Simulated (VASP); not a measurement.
# LiMgBN2 (I-4m2) in VASP: single point with PBE

Aim: the single point of LiMgBN2 with PBE.

Everything below comes from runs of VASP 6.6.1. Logs are shortened: lines on timing, memory, paths and dates and some standing lists are left out, and cuts for length are marked.

## (1) The cell of the first run

It takes space group I-4m2 (No. 119, tetragonal). Conventional cell: a = 3.819 Å, b = 3.819 Å, c = 8.887 Å, α = 90.00°, β = 90.00°, γ = 90.00°. Within 2.8 Å of Li (site symmetry -4m2) lie 4 N at 2.10 Å and 4 Mg at 2.70 Å. Mg (site symmetry -4m2) has 4 N at 2.10 Å and 4 Li at 2.70 Å within 2.8 Å. B (site symmetry -4m2) has 2 N at 1.34 Å within 1.8 Å. N (site symmetry 2mm) has 1 B at 1.34 Å within 1.8 Å.

## (2) Single point, PBE, collinear spin

INCAR

```
PREC = Accurate ; ENCUT = 750
EDIFF = 1E-6 ; ISMEAR = -4
SIGMA = 0.1 ; LREAL = F
LASPH = T ; NELM = 200
ALGO = Normal ; ISIF = 2
LWAVE = F ; LCHARG = F
ISPIN = 2 ; MAGMOM = 0 0 0 2 0
LORBIT = 11 ; GGA = PE
NBANDS = 21 ; GGA_COMPAT = F
```

KPOINTS

```
Automatic mesh
0
Gamma
  2 2 2
```

POSCAR

```
LiMgBN2
1.0
   -1.9096560000      1.9096560000      4.4435220000
    1.9096560000     -1.9096560000      4.4435220000
    1.9096560000      1.9096560000     -4.4435220000
Li Mg B N
1 1 1 2
Direct
    0.2500000000      0.7500000000      0.5000000000
    0.7500000000      0.2500000000      0.5000000000
    0.5000000000      0.5000000000      0.0000000000
    0.6512635000      0.6512635000      0.0000000000
    0.3487365000      0.3487365000      0.0000000000
```

Potentials or basis: VASP PAW PBE potentials, release 64 (Li_sv, Mg, B, N).

Launch:

```console
$ cat potpaw_PBE.64/Li_sv/POTCAR potpaw_PBE.64/Mg/POTCAR potpaw_PBE.64/B/POTCAR potpaw_PBE.64/N/POTCAR > POTCAR
$ mpirun -np 1 vasp_std > vasp.out
```

OUTCAR:

```text
PREC = Accurate
   ENCUT = 750
   EDIFF = 1E-6
   ISMEAR = -4
   LREAL = F
   LASPH = T
   NELM = 200
   ISIF = 2
   ISPIN = 2
   LORBIT = 11
   GGA = PE

 ion  position               nearest neighbor table
   1  0.250  0.750  0.500-   5 2.10   4 2.10   5 2.10   4 2.10   2 2.70   2 2.70   2 2.70   2 2.70

   2  0.750  0.250  0.500-   5 2.10   4 2.10   5 2.10   4 2.10   1 2.70   1 2.70   1 2.70   1 2.70

   3  0.500  0.500  0.000-   4 1.34   5 1.34
   4  0.651  0.651  0.000-   3 1.34   2 2.10   1 2.10   1 2.10   2 2.10
   5  0.349  0.349  0.000-   3 1.34   2 2.10   1 2.10   1 2.10   2 2.10

  LATTYP: Found a body centered tetragonal cell.
 ALAT       =     3.8193120000
 C/A-ratio  =     2.3268703892

  Lattice vectors:

 A1 = (  -1.9096560000,   1.9096560000,   4.4435220000)
 A2 = (   1.9096560000,  -1.9096560000,   4.4435220000)
 A3 = (   1.9096560000,   1.9096560000,  -4.4435220000)

Analysis of symmetry for initial positions (statically):
=====================================================================
 Subroutine PRICEL returns:
 Original cell was already a primitive cell.

 Routine SETGRP: Setting up the symmetry group for a
 body centered tetragonal supercell.

 Subroutine GETGRP returns: Found  8 space group operations
 (whereof  8 operations were pure point group operations)
 out of a pool of 16 trial point group operations.

The static configuration has the point symmetry D_2d.

Analysis of symmetry for dynamics (positions and initial velocities):
=====================================================================
 Subroutine PRICEL returns:
 Original cell was already a primitive cell.

 Routine SETGRP: Setting up the symmetry group for a
 body centered tetragonal supercell.

 Subroutine GETGRP returns: Found  8 space group operations
 (whereof  8 operations were pure point group operations)
 out of a pool of 16 trial point group operations.

The dynamic configuration has the point symmetry D_2d.

Analysis of structural, dynamic, and magnetic symmetry:
=====================================================================
 Subroutine PRICEL returns:
 Original cell was already a primitive cell.

 Routine SETGRP: Setting up the symmetry group for a
 body centered tetragonal supercell.

 Subroutine GETGRP returns: Found  4 space group operations
 (whereof  4 operations were pure point group operations)
 out of a pool of 16 trial point group operations.

The overall configuration has the point symmetry C_2v.

 Subroutine INISYM returns: Found  4 space group operations
 (whereof  4 operations are pure point group operations),
 and found     1 'primitive' translations

----------------------------------------------------------------------------------------

                                     Primitive cell

  volume of cell :      64.8183

  direct lattice vectors                    reciprocal lattice vectors
    -1.909656000  1.909656000  4.443522000     0.000000000  0.261827261  0.112523354
     1.909656000 -1.909656000  4.443522000     0.261827261  0.000000000  0.112523354
     1.909656000  1.909656000 -4.443522000     0.261827261  0.261827261  0.000000000

  length of vectors
     5.199851906  5.199851906  5.199851906     0.284982490  0.284982490  0.370279664

  position of ions in fractional coordinates (direct lattice)
     0.250000000  0.750000000  0.500000000
     0.750000000  0.250000000  0.500000000
     0.500000000  0.500000000  0.000000000
     0.651263500  0.651263500  0.000000000
     0.348736500  0.348736500  0.000000000

  ion indices of the primitive-cell ions
   primitive index   ion index
                 1           1
                 2           2
                 3           3
                 4           4
                 5           5

----------------------------------------------------------------------------------------

 KPOINTS: Automatic mesh

Automatic generation of k-mesh.
 Grid dimensions read from file:
 generate k-points for:    2    2    2

 Generating k-lattice:

  Cartesian coordinates                     Fractional coordinates (reciprocal lattice)
     0.000000000  0.130913631  0.056261677     0.500000000  0.000000000  0.000000000
     0.130913631  0.000000000  0.056261677     0.000000000  0.500000000  0.000000000
     0.130913631  0.130913631  0.000000000     0.000000000  0.000000000  0.500000000

  Length of vectors
     0.142491245  0.142491245  0.185139832

  Shift w.r.t. Gamma in fractional coordinates (k-lattice)
     0.000000000  0.000000000  0.000000000

 TETIRR: Found     18 inequivalent tetrahedra from       48

 Subroutine IBZKPT returns following result:
 ===========================================

 Found      5 irreducible k-points:

 Following reciprocal coordinates:
            Coordinates               Weight
  0.000000  0.000000  0.000000      1.000000
  0.500000  0.000000  0.000000      2.000000
  0.000000  0.500000  0.000000      2.000000
  0.500000  0.500000  0.000000      2.000000
  0.500000  0.500000  0.500000      1.000000
   k-points           NKPTS =      5   k-points in BZ     NKDIM =      5   number of bands    NBANDS=     21
   number of dos      NEDOS =    301   number of ions     NIONS =      5
   total plane-waves  NPLWV = 110592
   dimension x,y,z NGX =    48 NGY =   48 NGZ =   48
   dimension x,y,z NGXF=    96 NGYF=   96 NGZF=   96
   ions per type =               1   1   1   2
   NGX,Y,Z   is equivalent  to a cutoff of  15.35, 15.35, 15.35 a.u.
   NGXF,Y,Z  is equivalent  to a cutoff of  30.69, 30.69, 30.69 a.u.
 SYSTEM =  unknown system
   PREC   = accura    normal or accurate (medium, high low for compatibility)
   ISTART =      0    job   : 0-new  1-cont  2-samecut
   ICHARG =      2    charge: 1-file 2-atom 10-const
   ISPIN  =      2    spin polarized calculation?
   LNONCOLLINEAR =      F non collinear calculations
   LSORBIT =      F    spin-orbit coupling
   LASPH  =      T    aspherical Exc in radial PAW
   ENCUT  =  750.0 eV  55.12 Ry    7.42 a.u.  11.61 11.61 11.61*2*pi/ulx,y,z
   NELM   =    200;   NELMIN=  2; NELMDL= -5     # of ELM steps
   EDIFF  = 0.1E-05   stopping-criterion for ELM
   LREAL  =      F    real-space projection
   EDIFFG = 0.1E-04   stopping-criterion for IOM
   NSW    =      0    number of steps for IOM
   IBRION =     -1    ionic relax: 0-MD 1-quasi-New 2-CG
   NFREE  =      0    steps in history (QN), initial steepest desc. (CG)
   ISIF   =      2    stress and relaxation
   ISYM   =      2    0-nonsym 1-usesym 2-fastsym
   POTIM  = 0.5000    time-step for ionic-motion
   TEBEG  =    0.0;   TEEND  =   0.0 temperature during run
   PSTRESS=    0.0 pullay stress
   NELECT =      18.0000    total number of electrons
   NUPDOWN=      -1.0000    fix difference up-down
   EMIN   =  10.00;   EMAX   =-10.00  energy-range for DOS
   EFERMI =   0.00;   METHOD = LEGACY
   ISMEAR =    -4;   SIGMA  =   0.10  broadening in eV -4-tet -1-fermi 0-gaus
   EFERMI_NEDOS =   21; number of points for ismear=-14 and -15
   IALGO  =     38    algorithm
   IMIX   =      4    mixing-type and parameters
     AMIX     =   0.40;   BMIX     =  1.00
     AMIX_MAG =   1.60;   BMIX_MAG =  1.00
  volume/ion in A,a.u.               =      12.96        87.48
  Fermi-wavevector in a.u.,A,eV,Ry     =   1.068070  2.018360 15.521172  1.140774
  Thomas-Fermi vector in A             =   2.203707
   LORBIT       =     11    0 simple, 1 ext, 2 COOP (PROOUT), +10 PAW based schemes
   GGA     = PE    functional components
   LHFCALC =     F    Hartree Fock is set to
   AEXX    =    0.0000 exact exchange contribution
   IVDW    =     0    specifies the selected vdW correction
   LEPSILON=     F    determine dielectric tensor
   LRPA    =     F    only Hartree local field effects (RPA)
 spin polarized calculation
 Fermi weights with tetrahedron method witout Bloechl corrections
  energy-cutoff  :      750.00
  volume of cell :       64.82
 maximum number of plane-waves:      3030
 NGX is ok and might be reduce to    48

 number of electron      18.0000002 magnetization      -0.0000111

 number of electron      18.0000002 magnetization       0.0000064

 Free energy of the ion-electron system (eV)
  ---------------------------------------------------
  ext. energy  EPLUGINS =         0.00000000
  ---------------------------------------------------
  free energy    TOTEN  =       -31.42884048 eV

  energy without entropy =      -31.42884048  energy(sigma->0) =      -31.42884048

 E-fermi :   1.0694     XC(G=0):  -8.4985

 val. band max:        0.9712940008   @ k =   0.5000   0.5000   0.5000
 cond. band min:       3.5456895814   @ k =   0.0000   0.0000   0.0000
 fundamental gap:      2.5743955806
 Fermi energy:         1.0694110354

 spin component 1

 k-point     1 :       0.0000    0.0000    0.0000
  band No.  band energies     occupation
      1     -42.6384      1.00000
      2     -13.3866      1.00000
      3     -12.3542      1.00000
      4      -3.8048      1.00000
      5      -1.5312      1.00000
      6      -1.1595      1.00000
[... 109 lines left out ...]
     20      15.8971      0.00000
     21      15.8971      0.00000
 Fermi energy:         1.0694110354

 spin component 2

 k-point     1 :       0.0000    0.0000    0.0000
  band No.  band energies     occupation
      1     -42.6384      1.00000
      2     -13.3866      1.00000
      3     -12.3542      1.00000
      4      -3.8048      1.00000
      5      -1.5311      1.00000
      6      -1.1595      1.00000
[... 109 lines left out ...]
     20      15.8971      0.00000
     21      15.8971      0.00000

------------------------ aborting loop because EDIFF is reached ----------------------------------------

  FORCE on cell =-STRESS in cart. coord.  units (eV):
  Direction    XX          YY          ZZ          XY          YZ          ZX
  --------------------------------------------------------------------------------------
  -------------------------------------------------------------------------------------
  Total       -0.0079201     -0.0079600     -0.4199620      0.0000000      0.0000000      0.0000000
  in kB       -0.1957689     -0.1967563    -10.3806119      0.0000000      0.0000000      0.0000000
  external PRESSURE =      -3.5910457 kB  Pullay stress =       0.0000000 kB

 VOLUME and BASIS-vectors are now :
 -----------------------------------------------------------------------------
  energy-cutoff  :      750.00
  volume of cell :       64.82
      direct lattice vectors                 reciprocal lattice vectors
    -1.909656000  1.909656000  4.443522000     0.000000000  0.261827261  0.112523354
     1.909656000 -1.909656000  4.443522000     0.261827261  0.000000000  0.112523354
     1.909656000  1.909656000 -4.443522000     0.261827261  0.261827261  0.000000000

 POSITION                                       TOTAL-FORCE (eV/Angst)
 -----------------------------------------------------------------------------------
      1.90966      0.00000      2.22176         0.000000      0.000000      0.000019
      0.00000      1.90966      2.22176         0.000000      0.000000      0.000015
      0.00000      0.00000      4.44352         0.000000      0.000000     -0.000011
      0.00000      0.00000      5.78781        -0.000000      0.000000      0.148147
      0.00000      0.00000      3.09924         0.000000     -0.000000     -0.148169
 -----------------------------------------------------------------------------------
    total drift:                                0.000000     -0.000000     -0.000038

  FREE ENERGIE OF THE ION-ELECTRON SYSTEM (eV)
  ---------------------------------------------------
  free  energy   TOTEN  =       -31.4288404775 eV

  energy  without entropy=      -31.4288404775  energy(sigma->0) =      -31.42884048

 total charge

# of ion       s       p       d       tot
------------------------------------------
    1        2.026   0.069   0.000   2.095
    2        0.160   0.172   0.061   0.393
    3        0.814   1.405   0.000   2.219
    4        1.227   2.596   0.000   3.823
    5        1.227   2.596   0.000   3.823
--------------------------------------------------
tot          5.454   6.838   0.061  12.353

 magnetization (x)

# of ion       s       p       d       tot
------------------------------------------
    1       -0.000   0.000   0.000  -0.000
    2       -0.000  -0.000  -0.000  -0.000
    3       -0.000  -0.000   0.000  -0.000
    4       -0.000  -0.000   0.000  -0.000
    5        0.000   0.000   0.000   0.000
--------------------------------------------------
tot         -0.000  -0.000  -0.000  -0.000
```

Wall time 58 s (1 thread of Intel Xeon 8481C, shared host); peak memory 0.4 GiB.

Results:

```yaml
Free_energy: -31.4288 eV
Pressure: -0.4 GPa
Largest_force: 0.148 eV/Å
Band_gap_on_the_k_mesh: 2.57 eV (least direct gap 3.51 eV)
Net_moment: 0.00 μB per cell
Valence_electrons_inside_the_program's_atomic_spheres: Li 2.10; Mg 0.39; B 2.22; N 3.82
```

Forces on the atoms (eV/Å):
```
Li   0.000  0.000  0.000
Mg   0.000  0.000  0.000
B    0.000  0.000  0.000
N    0.000  0.000  0.148
N    0.000  0.000 -0.148
```

Caveat: the k points lie up to 0.90 Å⁻¹ apart.
